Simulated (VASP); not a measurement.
# VPb7S8 (P1) in VASP: single point with PBEsol+U

Aim: the single point of VPb7S8 with PBEsol+U.

Program: VASP 6.6.1. These are calculated values, not measurements. Logs are shortened: lines on timing, memory, paths and dates and some standing lists are left out, and cuts for length are marked.

### 1 The cell of the first run

The typed cell holds 16 atoms: a = 8.377 Å, b = 8.377 Å, c = 8.377 Å, α = 60.00°, β = 60.00°, γ = 60.00°.

### 2 Single point, PBEsol+U, collinear spin, ferromagnetic start

INCAR reads:

```
PREC     = Accurate       # precision mode
ENCUT    = 520            # plane-wave cutoff, eV
EDIFF    = 1E-6           # SCF threshold, eV
ISMEAR   = 0              # smearing method
SIGMA    = 0.05           # smearing width, eV
LREAL    = Auto         
LASPH    = T              # aspherical terms in the spheres
NELM     = 150            # most SCF steps
ALGO     = Normal         # electronic algorithm
ISIF     = 2              # what is computed and relaxed
LWAVE    = F              # write WAVECAR
LCHARG   = T              # write CHGCAR
ISPIN    = 2              # spin polarisation
MAGMOM   = 3 0 0 0 0 0 0 0 0 0 0 0 0 0 0 0 # initial moments
LORBIT   = 11             # projections on sites
LMAXMIX  = 4              # l up to which the mixer works
LDAU     = T              # DFT+U
LDAUTYPE = 2            
LDAUL    = 2 -1 -1        # shell
LDAUU    = 3 0 0          # U, eV
LDAUJ    = 0 0 0        
LDAUPRINT= 1            
GGA      = PS             # functional
LVHAR    = T            
NBANDS   = 98             # bands
KPAR     = 8
```

KPOINTS reads:

```
Automatic mesh
0
Gamma
  3 3 3
```

POSCAR reads:

```
VPb7S8
1.0
    0.0000000000      5.9237000000      5.9237000000
    5.9237000000      0.0000000000      5.9237000000
    5.9237000000      5.9237000000      0.0000000000
V Pb S
1 7 8
Direct
   -0.0030348294     -0.0044378137      0.0135677193
    0.0012227995     -0.0002931452      0.4936516314
   -0.0036073906      0.4996746830      0.0058466080
    0.0012447007      0.5069807331      0.4937475772
    0.5011988274     -0.0050920641      0.0058239774
    0.5083761659     -0.0002445643      0.4938560123
    0.5012620877      0.4997271654      0.0056566019
    0.4862454379      0.4847348863      0.5458721884
    0.2533912605      0.2518955699      0.2443683544
    0.2462374159      0.2448618813      0.7587863733
    0.2239957336      0.7764776693      0.2244845201
    0.2463589689      0.7512400210      0.7588637268
    0.7778592895      0.2226016195      0.2245365028
    0.7527208197      0.2449610555      0.7588235539
    0.7776755666      0.7764065323      0.2245367295
    0.7542534386      0.7527590257      0.7418141541
```

Potentials or basis: VASP PAW PBE potentials, release 64 (V_sv, Pb_d, S).

Started as:

```bash
> cat potpaw_PBE.64/V_sv/POTCAR potpaw_PBE.64/Pb_d/POTCAR potpaw_PBE.64/S/POTCAR > POTCAR
> mpirun -np 8 vasp_std > vasp.out
```

OUTCAR:

```text
PREC = Accurate
   ENCUT = 520
   EDIFF = 1E-6
   ISMEAR = 0
   LREAL = Auto
   LASPH = T
   NELM = 150
   ISIF = 2
   ISPIN = 2
   LORBIT = 11
   GGA = PS

 ion  position               nearest neighbor table
   1  0.997  0.996  0.014-  11 2.60  13 2.60  15 2.60
   2  0.001  1.000  0.494-  16 2.93  11 2.93  13 2.93   9 2.99  12 3.02  14 3.03   4 4.13   6 4.13
                             3 4.14   5 4.14
   3  0.996  0.500  0.006-   9 2.94  15 2.95  13 2.96  12 2.97  10 2.97  16 3.00   8 3.98   2 4.14
                             4 4.14
   4  0.001  0.507  0.494-  16 2.93  11 2.93  15 2.93   9 2.99  10 3.02  14 3.03   2 4.13   6 4.13
                             3 4.14   7 4.14
   5  0.501  0.995  0.006-   9 2.94  15 2.95  11 2.96  14 2.97  10 2.97  16 3.00   8 3.98   2 4.14
                             6 4.14
   6  0.508  1.000  0.494-  16 2.93  13 2.93  15 2.93   9 2.99  10 3.02  12 3.03   2 4.13   4 4.13
                             5 4.14   7 4.14
   7  0.501  0.500  0.006-   9 2.94  13 2.96  11 2.96  14 2.97  12 2.97  16 3.00   8 3.98   4 4.14
                             6 4.14
   8  0.486  0.485  0.546-  14 2.85  12 2.85  10 2.85  15 3.46  13 3.47  11 3.47   7 3.98   5 3.98
                             3 3.98
   9  0.253  0.252  0.244-   3 2.94   5 2.94   7 2.94   2 2.99   4 2.99   6 2.99
  10  0.246  0.245  0.759-   8 2.85   3 2.97   5 2.97   4 3.02   6 3.02
  11  0.224  0.776  0.224-   1 2.60   4 2.93   2 2.93   7 2.96   5 2.96   8 3.47
  12  0.246  0.751  0.759-   8 2.85   3 2.97   7 2.97   2 3.02   6 3.03
  13  0.778  0.223  0.225-   1 2.60   6 2.93   2 2.93   7 2.96   3 2.96   8 3.47
  14  0.753  0.245  0.759-   8 2.85   5 2.97   7 2.97   2 3.03   4 3.03
  15  0.778  0.776  0.225-   1 2.60   6 2.93   4 2.93   5 2.95   3 2.95   8 3.46
  16  0.754  0.753  0.742-   6 2.93   4 2.93   2 2.93   7 3.00   5 3.00   3 3.00

  LATTYP: Found a face centered cubic cell.
 ALAT       =    11.8474000000

  Lattice vectors:

 A1 = (   0.0000000000,   5.9237000000,   5.9237000000)
 A2 = (   5.9237000000,   0.0000000000,   5.9237000000)
 A3 = (   5.9237000000,   5.9237000000,   0.0000000000)

Analysis of symmetry for initial positions (statically):
=====================================================================
 Subroutine PRICEL returns:
 Original cell was already a primitive cell.

 Routine SETGRP: Setting up the symmetry group for a
 face centered cubic supercell.

 Subroutine GETGRP returns: Found  1 space group operations
 (whereof  1 operations were pure point group operations)
 out of a pool of 48 trial point group operations.

The static configuration has the point symmetry C_1 .

Analysis of symmetry for dynamics (positions and initial velocities):
[... 223 lines left out ...]
  ---------------------------------------------------
  free energy    TOTEN  =       -78.92061900 eV

  energy without entropy =      -78.92007500  energy(sigma->0) =      -78.92034700

 E-fermi :   5.6780     XC(G=0):  -9.7953

 val. band max:        5.6210613806   @ k =   0.0000   0.0000   0.0000
 cond. band min:       5.7311260259   @ k =   0.0000   0.0000   0.0000
 fundamental gap:      0.1100646453
 Fermi energy:         5.6780134713

 spin component 1

 k-point     1 :       0.0000    0.0000    0.0000
  band No.  band energies     occupation
      1     -58.9360      1.00000
      2     -32.9204      1.00000
      3     -32.9202      1.00000
      4     -32.9044      1.00000
      5     -11.8065      1.00000
      6     -11.8063      1.00000
[... 1305 lines left out ...]
     90       7.9387      0.00000
     91       8.2694      0.00000
 Fermi energy:         5.6780134713

 spin component 2

 k-point     1 :       0.0000    0.0000    0.0000
  band No.  band energies     occupation
      1     -56.3276      1.00000
      2     -30.3456      1.00000
      3     -30.3451      1.00000
      4     -30.2889      1.00000
      5     -11.8098      1.00000
      6     -11.8097      1.00000
[... 1305 lines left out ...]
     90       8.8064      0.00000
     91       8.8818      0.00000
 [bands above 91 left out]

------------------------ aborting loop because EDIFF is reached ----------------------------------------

  FORCE on cell =-STRESS in cart. coord.  units (eV):
  Direction    XX          YY          ZZ          XY          YZ          ZX
  --------------------------------------------------------------------------------------
  -------------------------------------------------------------------------------------
  Total       -6.5650175     -6.5641152     -6.5805741      0.1157745     -0.1289389     -0.1303411
  in kB      -25.3009778    -25.2975007    -25.3609317      0.4461842     -0.4969188     -0.5023226
  external PRESSURE =     -25.3198034 kB  Pullay stress =       0.0000000 kB

 VOLUME and BASIS-vectors are now :
 -----------------------------------------------------------------------------
  energy-cutoff  :      520.00
  volume of cell :      415.73
      direct lattice vectors                 reciprocal lattice vectors
     0.000000000  5.923700000  5.923700000    -0.084406705  0.084406705  0.084406705
     5.923700000  0.000000000  5.923700000     0.084406705 -0.084406705  0.084406705
     5.923700000  5.923700000  0.000000000     0.084406705  0.084406705 -0.084406705

 POSITION                                       TOTAL-FORCE (eV/Angst)
 -----------------------------------------------------------------------------------
      5.97778      5.98609     11.80313        -0.025933     -0.027411      0.019891
      8.84621      2.93149      5.92921         0.002956      0.002644      0.002821
      2.99456      5.93696      8.86225         0.013598     -0.001073     -0.012332
      5.92801      2.93219      3.01058        -0.003727      0.002981     -0.002055
      5.92804      3.00345      8.86249        -0.001104      0.012954     -0.012671
      8.84771      5.93692      8.93372         0.000726     -0.004484     -0.003374
[... 8 lines left out ...]
      5.92929      5.93680      9.20592        -0.004440     -0.001379     -0.003256
      8.85340      8.86226      8.92709         0.029482      0.030540     -0.029445
 -----------------------------------------------------------------------------------
    total drift:                                0.007723     -0.010338     -0.008102

  FREE ENERGIE OF THE ION-ELECTRON SYSTEM (eV)
  ---------------------------------------------------
  free  energy   TOTEN  =       -78.9206189953 eV

  energy  without entropy=      -78.9200749963  energy(sigma->0) =      -78.92034700

 total charge

# of ion       s       p       d       tot
------------------------------------------
    1        2.149   6.068   3.002  11.220
    2        1.473   0.513   9.843  11.829
    3        1.474   0.513   9.844  11.831
    4        1.473   0.513   9.843  11.829
    5        1.474   0.513   9.844  11.831
    6        1.473   0.513   9.843  11.829
[... 8 lines left out ...]
   15        1.337   2.326   0.000   3.664
   16        1.347   2.309   0.000   3.656
--------------------------------------------------
tot         23.182  28.175  71.899 123.256

 magnetization (x)

# of ion       s       p       d       tot
------------------------------------------
    1        0.024   0.015   2.654   2.693
    2       -0.001   0.005   0.000   0.005
    3       -0.001   0.005   0.000   0.005
    4       -0.001   0.005   0.000   0.005
    5       -0.001   0.005   0.000   0.005
    6       -0.001   0.005   0.000   0.005
[... 8 lines left out ...]
   15       -0.001  -0.017   0.000  -0.018
   16        0.000  -0.002   0.000  -0.002
--------------------------------------------------
tot          0.012  -0.042   2.654   2.623
```

OSZICAR:

```text
N       E                     dE             d eps       ncg     rms          rms(c)
DAV:   1     0.198914670354E+04    0.19891E+04   -0.70819E+04  5488   0.174E+03
DAV:   2     0.249773322850E+03   -0.17394E+04   -0.16856E+04  5496   0.492E+02
[... 13 lines left out ...]
DAV:  16    -0.789206470402E+02    0.61620E-05   -0.98740E-05  7144   0.342E-02    0.447E-02
DAV:  17    -0.789206328620E+02    0.14178E-04   -0.35712E-05  6142   0.196E-02    0.273E-02
DAV:  18    -0.789206231648E+02    0.96972E-05   -0.12116E-05  5880   0.124E-02    0.182E-02
DAV:  19    -0.789206204268E+02    0.27380E-05   -0.53443E-06  5444   0.755E-03    0.123E-02
DAV:  20    -0.789206193174E+02    0.11094E-05   -0.28515E-06  4816   0.578E-03    0.722E-03
DAV:  21    -0.789206189953E+02    0.32209E-06   -0.13432E-06  4218   0.421E-03
   1 F= -.78920619E+02 E0= -.78920347E+02  d E =-.543999E-03  mag=     2.9974
```

Wall time 13 min (8 MPI ranks of Intel Xeon Platinum 8375C at 2.90GHz (Ice Lake), shared host); peak memory 1.2 GiB.

Results:

```yaml
Free_energy: -78.9206 eV
Pressure: -2.5 GPa
Largest_force: 0.060 eV/Å
Band_gap_on_the_k_mesh: 0.11 eV
Net_moment: 3.00 μB per cell
Site_moments: V +2.69; Pb +0.01, -0.01 (each value once); S -0.00, -0.01, -0.02 (each value once) μB
Valence_electrons_inside_the_program's_atomic_spheres: V 11.22; Pb 11.83, 11.80 (each value once); S 3.66, 3.65 (each value once)
```

Forces on the atoms (eV/Å):
```
V   -0.026 -0.027  0.020
Pb   0.003  0.003  0.003
Pb   0.014 -0.001 -0.012
Pb  -0.004  0.003 -0.002
Pb  -0.001  0.013 -0.013
Pb   0.001 -0.004 -0.003
Pb   0.013  0.011  0.000
Pb  -0.022 -0.026  0.019
S   -0.010 -0.008  0.011
S   -0.022 -0.022 -0.046
S   -0.006  0.009  0.005
S    0.049 -0.024  0.024
S    0.009 -0.004  0.005
S   -0.023  0.048  0.023
S   -0.004 -0.001 -0.003
S    0.029  0.031 -0.029
```

Stress tensor (GPa, compression positive):
```
-2.53  0.04 -0.05
 0.04 -2.53 -0.05
-0.05 -0.05 -2.54
```

Eigenvalues of the final occupation matrices:
| site | spin | trace | eigenvalues |
| --- | --- | --- | --- |
| site 1 d | 1 | 2.84 | 0.12 0.12 0.87 0.87 0.87 |
| site 1 d | 2 | 0.18 | 0.01 0.01 0.01 0.07 0.07 |

Caveat: the PAW data sets were made with another functional, which shifts forces and pressure a little; spin-orbit coupling is left out, which moves the levels of the heavy elements. The state reached can hang on the start; a lower one may exist.
